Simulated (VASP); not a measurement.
# CdHg2O3 (C2) in VASP: notebook

CdHg2O3 is run at these levels: PBE; tasks: single point.

Program: VASP 6.6.1. These are calculated values, not measurements. Logs are shortened: lines on timing, memory, paths and dates and some standing lists are left out, and cuts for length are marked.

## (1) The cell of the first run

Symmetry: C2, No. 5, monoclinic system. The conventional cell has a = 6.176 Å, b = 3.587 Å, c = 9.336 Å, α = 90.00°, β = 102.02°, γ = 90.00°. Cd (site symmetry 2) has 6 O at 2.32 to 2.45 Å within 3.1 Å. Within 2.7 Å of Hg (site symmetry 1) lie 2 O at 2.02 to 2.03 Å. O (site symmetry 1) has 1 Hg at 2.02 Å and 3 Cd at 2.32 to 2.45 Å within 2.7 Å. O (site symmetry 2) has 2 Hg at 2.03 Å within 2.7 Å.

## (2) Single point, PBE

INCAR reads:

```
ALGO = Normal
EDIFF = 1E-7
ENCUT = 520
GGA = PE
ISIF = 2
ISMEAR = 0
LASPH = T
LCHARG = F
LREAL = F
LWAVE = F
NBANDS = 36
NELM = 80
PREC = Accurate
SIGMA = 0.1
```

KPOINTS reads:

```
k-points
0
Gamma
  6 6 2
```

POSCAR reads:

```
CdHg2O3
1.0
    3.0880853000     -1.7936489000      0.0000000000
    3.0880853000      1.7936489000      0.0000000000
   -1.9444395000      0.0000000000      9.1309640000
Cd Hg O
1 2 3
Direct
    0.1812460000      0.8187540000      0.0000000000
    0.7827980000      0.9234460000      0.3228190000
    0.0765540000      0.2172020000      0.6771810000
    0.4489320000      0.1169310000      0.8713000000
    0.8830690000      0.5510680000      0.1287000000
    0.6274010000      0.3725990000      0.5000000000
```

Potentials or basis: VASP PAW PBE potentials, release 64 (Cd, Hg, O).

Command:

```console
$ cat potpaw_PBE.64/Cd/POTCAR potpaw_PBE.64/Hg/POTCAR potpaw_PBE.64/O/POTCAR > POTCAR
$ mpirun -np 1 vasp_std > vasp.out
```

OUTCAR:

```text
EDIFF = 1E-7
   ENCUT = 520
   GGA = PE
   ISIF = 2
   ISMEAR = 0
   LASPH = T
   LREAL = F
   NELM = 80
   PREC = Accurate

 ion  position               nearest neighbor table
   1  0.181  0.819  0.000-   4 2.32   5 2.32   5 2.37   4 2.37   5 2.45   4 2.45   2 3.44   3 3.44
                             2 3.45   3 3.45
   2  0.783  0.923  0.323-   5 2.02   6 2.03   3 3.43   1 3.44   1 3.45
   3  0.077  0.217  0.677-   4 2.02   6 2.03   2 3.43   1 3.44   1 3.45
   4  0.449  0.117  0.871-   3 2.02   1 2.32   1 2.37   1 2.45
   5  0.883  0.551  0.129-   2 2.02   1 2.32   1 2.37   1 2.45
   6  0.627  0.373  0.500-   2 2.03   3 2.03

  LATTYP: Found a base centered monoclinic cell.
 ALAT       =     6.1761706000
 B/A-ratio  =     0.5808288068
 C/A-ratio  =     1.5115681705
 COS(beta)  =    -0.2082799251

  Lattice vectors:

 A1 = (   3.0880853000,  -1.7936489000,   0.0000000000)
 A2 = (   3.0880853000,   1.7936489000,   0.0000000000)
 A3 = (  -1.9444395000,   0.0000000000,   9.1309640000)

Analysis of symmetry for initial positions (statically):
=====================================================================
 Subroutine PRICEL returns:
 Original cell was already a primitive cell.

 Routine SETGRP: Setting up the symmetry group for a
 base centered monoclinic supercell.

 Subroutine GETGRP returns: Found  2 space group operations
 (whereof  2 operations were pure point group operations)
 out of a pool of  4 trial point group operations.

The static configuration has the point symmetry C_2 .

Analysis of symmetry for dynamics (positions and initial velocities):
=====================================================================
 Subroutine PRICEL returns:
 Original cell was already a primitive cell.

 Routine SETGRP: Setting up the symmetry group for a
 base centered monoclinic supercell.

 Subroutine GETGRP returns: Found  2 space group operations
 (whereof  2 operations were pure point group operations)
 out of a pool of  4 trial point group operations.

The dynamic configuration has the point symmetry C_2 .

 Subroutine INISYM returns: Found  2 space group operations
 (whereof  2 operations are pure point group operations),
 and found     1 'primitive' translations

----------------------------------------------------------------------------------------

                                     Primitive cell

  volume of cell :     101.1517

  direct lattice vectors                    reciprocal lattice vectors
     3.088085300 -1.793648900  0.000000000     0.161912626 -0.278761356  0.034479306
     3.088085300  1.793648900  0.000000000     0.161912626  0.278761356  0.034479306
    -1.944439500  0.000000000  9.130964000     0.000000000  0.000000000  0.109517462

  length of vectors
     3.571196886  3.571196886  9.335702895     0.324210448  0.324210448  0.109517462

  position of ions in fractional coordinates (direct lattice)
     0.181246000  0.818754000  0.000000000
     0.782798000  0.923446000  0.322819000
     0.076554000  0.217202000  0.677181000
     0.448932000  0.116931000  0.871300000
     0.883069000  0.551068000  0.128700000
     0.627401000  0.372599000  0.500000000

  ion indices of the primitive-cell ions
   primitive index   ion index
                 1           1
                 2           2
                 3           3
                 4           4
                 5           5
                 6           6

----------------------------------------------------------------------------------------

 KPOINTS: k-points

Automatic generation of k-mesh.
 Grid dimensions read from file:
 generate k-points for:    6    6    2

 Generating k-lattice:

  Cartesian coordinates                     Fractional coordinates (reciprocal lattice)
     0.026985438 -0.046460226  0.005746551     0.166666667 -0.000000000  0.000000000
     0.026985438  0.046460226  0.005746551    -0.000000000  0.166666667  0.000000000
     0.000000000  0.000000000  0.054758731     0.000000000  0.000000000  0.500000000

  Length of vectors
     0.054035075  0.054035075  0.054758731

  Shift w.r.t. Gamma in fractional coordinates (k-lattice)
     0.000000000  0.000000000  0.000000000

 Subroutine IBZKPT returns following result:
 ===========================================

 Found     26 irreducible k-points:

 Following reciprocal coordinates:
            Coordinates               Weight
  0.000000  0.000000  0.000000      1.000000
  0.166667 -0.000000  0.000000      4.000000
  0.333333 -0.000000  0.000000      4.000000
  0.500000 -0.000000  0.000000      2.000000
  0.166667  0.166667  0.000000      2.000000
  0.333333  0.166667  0.000000      4.000000
[... 16 lines left out ...]
  0.333333  0.333333  0.500000      2.000000
  0.500000  0.333333  0.500000      4.000000
 [... further k-points ...]
   k-points           NKPTS =     26   k-points in BZ     NKDIM =     26   number of bands    NBANDS=     36
   number of dos      NEDOS =    301   number of ions     NIONS =      6
   total plane-waves  NPLWV =  54880
   dimension x,y,z NGX =    28 NGY =   28 NGZ =   70
   dimension x,y,z NGXF=    56 NGYF=   56 NGZF=  140
   ions per type =               1   2   3
   NGX,Y,Z   is equivalent  to a cutoff of  13.03, 13.03, 12.47 a.u.
   NGXF,Y,Z  is equivalent  to a cutoff of  26.07, 26.07, 24.93 a.u.
 SYSTEM =  unknown system
   PREC   = accura    normal or accurate (medium, high low for compatibility)
   ISTART =      0    job   : 0-new  1-cont  2-samecut
   ICHARG =      2    charge: 1-file 2-atom 10-const
   ISPIN  =      1    spin polarized calculation?
   LNONCOLLINEAR =      F non collinear calculations
   LSORBIT =      F    spin-orbit coupling
   LASPH  =      T    aspherical Exc in radial PAW
   ENCUT  =  520.0 eV  38.22 Ry    6.18 a.u.   6.64  6.64 17.36*2*pi/ulx,y,z
   NELM   =     80;   NELMIN=  2; NELMDL= -5     # of ELM steps
   EDIFF  = 0.1E-06   stopping-criterion for ELM
   LREAL  =      F    real-space projection
   EDIFFG = 0.1E-05   stopping-criterion for IOM
   NSW    =      0    number of steps for IOM
   IBRION =     -1    ionic relax: 0-MD 1-quasi-New 2-CG
   NFREE  =      0    steps in history (QN), initial steepest desc. (CG)
   ISIF   =      2    stress and relaxation
   ISYM   =      2    0-nonsym 1-usesym 2-fastsym
   POTIM  = 0.5000    time-step for ionic-motion
   TEBEG  =    0.0;   TEEND  =   0.0 temperature during run
   PSTRESS=    0.0 pullay stress
   NELECT =      54.0000    total number of electrons
   NUPDOWN=      -1.0000    fix difference up-down
   EMIN   =  10.00;   EMAX   =-10.00  energy-range for DOS
   EFERMI =   0.00;   METHOD = LEGACY
   ISMEAR =     0;   SIGMA  =   0.10  broadening in eV -4-tet -1-fermi 0-gaus
   EFERMI_NEDOS =   21; number of points for ismear=-14 and -15
   IALGO  =     38    algorithm
   IMIX   =      4    mixing-type and parameters
     AMIX     =   0.40;   BMIX     =  1.00
     AMIX_MAG =   1.60;   BMIX_MAG =  1.00
  volume/ion in A,a.u.               =      16.86       113.77
  Fermi-wavevector in a.u.,A,eV,Ry     =   1.328052  2.509654 23.996884  1.763721
  Thomas-Fermi vector in A             =   2.457318
   LORBIT       =      0    0 simple, 1 ext, 2 COOP (PROOUT), +10 PAW based schemes
   GGA     = PE    functional components
   LHFCALC =     F    Hartree Fock is set to
   AEXX    =    0.0000 exact exchange contribution
   IVDW    =     0    specifies the selected vdW correction
   LEPSILON=     F    determine dielectric tensor
   LRPA    =     F    only Hartree local field effects (RPA)
 non-spin polarized calculation
 Gauss-broadening in eV      SIGMA  =   0.10
  energy-cutoff  :      520.00
  volume of cell :      101.15
 maximum number of plane-waves:      2759
 NGX is ok and might be reduce to    28
   NGX = 13   NGY = 13   NGZ = 35

 number of electron      54.0000005 magnetization

 Free energy of the ion-electron system (eV)
  ---------------------------------------------------
  ext. energy  EPLUGINS =         0.00000000
  ---------------------------------------------------
  free energy    TOTEN  =       -19.11911743 eV

  energy without entropy =      -19.11911743  energy(sigma->0) =      -19.11911743

 E-fermi :   1.1440     XC(G=0): -10.3056

 val. band max:        0.7215127573   @ k =   0.0000   0.0000   0.5000
 cond. band min:       1.5722454399   @ k =   0.0000   0.0000   0.0000
 fundamental gap:      0.8507326826
 Fermi energy:         1.1439812325

 k-point     1 :       0.0000    0.0000    0.0000
  band No.  band energies     occupation
      1     -16.8418      2.00000
      2     -16.1657      2.00000
      3     -15.9319      2.00000
      4      -6.4414      2.00000
      5      -6.2679      2.00000
      6      -5.9863      2.00000
[... 28 lines left out ...]
     35      12.7933      0.00000
     36      13.0986      0.00000

 k-point     2 :       0.1667   -0.0000    0.0000
  band No.  band energies     occupation
      1     -16.7836      2.00000
      2     -16.1248      2.00000
      3     -15.9144      2.00000
      4      -6.5711      2.00000
      5      -6.1718      2.00000
      6      -5.9187      2.00000
[... 28 lines left out ...]
     35      11.7324      0.00000
     36      11.9842      0.00000

 k-point     3 :       0.3333   -0.0000    0.0000
  band No.  band energies     occupation
      1     -16.6756      2.00000
      2     -16.0250      2.00000
      3     -15.8844      2.00000
      4      -6.6214      2.00000
      5      -6.1599      2.00000
      6      -5.8948      2.00000
[... 28 lines left out ...]
     35      10.4630      0.00000
     36      11.1620      0.00000

 k-point     4 :       0.5000   -0.0000    0.0000
  band No.  band energies     occupation
      1     -16.6263      2.00000
      2     -15.9645      2.00000
      3     -15.8726      2.00000
      4      -6.5997      2.00000
      5      -6.1750      2.00000
      6      -5.9071      2.00000
[... 28 lines left out ...]
     35      10.1040      0.00000
     36      10.7329      0.00000

 k-point     5 :       0.1667    0.1667    0.0000
  band No.  band energies     occupation
      1     -16.7764      2.00000
      2     -16.1690      2.00000
      3     -15.8759      2.00000
      4      -6.6674      2.00000
      5      -6.1142      2.00000
      6      -5.8675      2.00000
[... 655 lines left out ...]
 k-point    22 :      -0.1667    0.1667    0.5000
  band No.  band energies     occupation
      1     -16.6771      2.00000
      2     -16.1552      2.00000
      3     -15.8113      2.00000
      4      -6.7069      2.00000
      5      -6.1052      2.00000
      6      -5.9090      2.00000
[... 28 lines left out ...]
     35      10.1946      0.00000
     36      11.0135      0.00000

 k-point    23 :       0.3333    0.3333    0.5000
  band No.  band energies     occupation
      1     -16.6856      2.00000
      2     -15.9901      2.00000
      3     -15.9081      2.00000
      4      -6.6362      2.00000
      5      -6.0857      2.00000
      6      -5.9116      2.00000
[... 28 lines left out ...]
     35      10.7722      0.00000
     36      11.8792      0.00000

 k-point    24 :       0.5000    0.3333    0.5000
  band No.  band energies     occupation
      1     -16.6354      2.00000
      2     -15.9496      2.00000
      3     -15.8779      2.00000
      4      -6.6926      2.00000
      5      -6.0389      2.00000
      6      -5.9196      2.00000
[... 28 lines left out ...]
     35       9.9275      0.00000
     36      10.5808      0.00000

 [... further k-points ...]
[... 5 lines left out ...]
  --------------------------------------------------------------------------------------
  -------------------------------------------------------------------------------------
  Total        0.3999675      0.6757092      1.7726576      0.0000000      0.0000000      0.4260008
  in kB        6.3352236     10.7027922     28.0777357      0.0000000      0.0000000      6.7475735
  external PRESSURE =      15.0385838 kB  Pullay stress =       0.0000000 kB

 VOLUME and BASIS-vectors are now :
 -----------------------------------------------------------------------------
  energy-cutoff  :      520.00
  volume of cell :      101.15
      direct lattice vectors                 reciprocal lattice vectors
     3.088085300 -1.793648900  0.000000000     0.161912626 -0.278761356  0.034479306
     3.088085300  1.793648900  0.000000000     0.161912626  0.278761356  0.034479306
    -1.944439500  0.000000000  9.130964000     0.000000000  0.000000000  0.109517462

 POSITION                                       TOTAL-FORCE (eV/Angst)
 -----------------------------------------------------------------------------------
      3.08809      1.14347      0.00000         0.000000      0.020671      0.000000
      4.64132      0.25227      2.94765        -0.018731     -0.027357      0.038093
     -0.40959      0.25227      6.18332         0.018731     -0.027357     -0.038093
      0.05324     -0.59549      7.95581         0.076847     -0.128201      0.199148
      4.17849     -0.59549      1.17516        -0.076847     -0.128201     -0.199148
      2.11587     -0.45703      4.56548        -0.000000      0.290445      0.000000
 -----------------------------------------------------------------------------------
    total drift:                               -0.000000      0.000402      0.000000

  FREE ENERGIE OF THE ION-ELECTRON SYSTEM (eV)
  ---------------------------------------------------
  free  energy   TOTEN  =       -19.1191174300 eV

  energy  without entropy=      -19.1191174300  energy(sigma->0) =      -19.11911743
```

Run time: 71 s. Hardware: 1 thread of Intel Xeon Platinum 8488C (Sapphire Rapids), shared host; peak memory 0.27 GiB.

Results:

| Property | Result |
| --- | --- |
| Free energy | -19.1191 eV |
| Pressure | 1.5 GPa |
| Largest force | 0.290 eV/Å |
| Band gap on the k mesh | 0.85 eV, indirect (least direct gap 1.01 eV) |

Forces in eV/Å, atoms in the order of the input:
```
Cd   0.000  0.021  0.000
Hg  -0.019 -0.027  0.038
Hg   0.019 -0.027 -0.038
O    0.077 -0.128  0.199
O   -0.077 -0.128 -0.199
O    0.000  0.290  0.000
```

Caveat: spin-orbit coupling is left out, which moves the levels of the heavy elements.

## (3) Single point, PBE

INCAR reads:

```
ALGO = Normal
EDIFF = 1E-6
ENCUT = 600
GGA = PE
GGA_COMPAT = F
ISIF = 2
ISMEAR = 0
LASPH = T
LCHARG = F
LREAL = F
LWAVE = F
NBANDS = 48
NELM = 120
PREC = Accurate
SIGMA = 0.1
```

KPOINTS is that of step 2.

POSCAR is that of step 2.

Potentials or basis: VASP PAW PBE potentials, release 64 (Cd_sv_GW, Hg_sv_GW, O).

Command:

```console
$ cat potpaw_PBE.64/Cd_sv_GW/POTCAR potpaw_PBE.64/Hg_sv_GW/POTCAR potpaw_PBE.64/O/POTCAR > POTCAR
$ mpirun -np 1 vasp_std > vasp.out
```

Run time: 2 min. Hardware: 1 thread of Intel Xeon 6975P-C (Granite Rapids), shared host; peak memory 0.36 GiB.

The run converged. Its results:

```yaml
Free_energy: -19.4343 eV
Pressure: -0.1 GPa
Largest_force: 0.046 eV/Å
Band_gap_on_the_k_mesh: 0.86 eV, indirect (least direct gap 1.03 eV)
```

Forces on the atoms (eV/Å):
```
Cd   0.000  0.005  0.000
Hg  -0.004 -0.002  0.003
Hg   0.004 -0.002 -0.003
O    0.014 -0.022  0.037
O   -0.014 -0.022 -0.037
O    0.000  0.044  0.000
```

Stress tensor (GPa, compression positive):
```
-0.25  0.00  0.07
 0.00 -0.23  0.00
 0.07  0.00  0.10
```

Levels at points of the mesh, in eV from the valence-band top:
```
           k point  band 35  band 36  band 37  band 38  band 39  band 40  band 41  band 42  band 43  band 44
(0.00, 0.00, 0.00)    -1.21    -1.05    -0.40    -0.23    -0.17     0.86     3.27     3.78     6.26     7.70
(0.50, 0.00, 0.00)    -1.91    -1.69    -0.99    -0.61    -0.17     3.05     3.56     4.53     4.97     6.29
(0.50, 0.50, 0.00)    -1.99    -1.42    -1.06    -1.05    -0.28     3.02     3.80     3.94     5.05     5.74
(0.00, 0.00, 0.50)    -0.96    -0.90    -0.77    -0.20     0.00     1.53     2.06     4.44     5.57     9.75
(0.50, 0.00, 0.50)    -1.80    -1.60    -1.17    -0.88    -0.04     3.14     3.64     4.13     5.43     5.92
(0.50, 0.50, 0.50)    -2.06    -1.61    -1.43    -0.68    -0.30     3.18     3.29     4.35     4.81     6.32
```

Caveat: spin-orbit coupling is left out, which moves the levels of the heavy elements. A k mesh can miss the band edges.
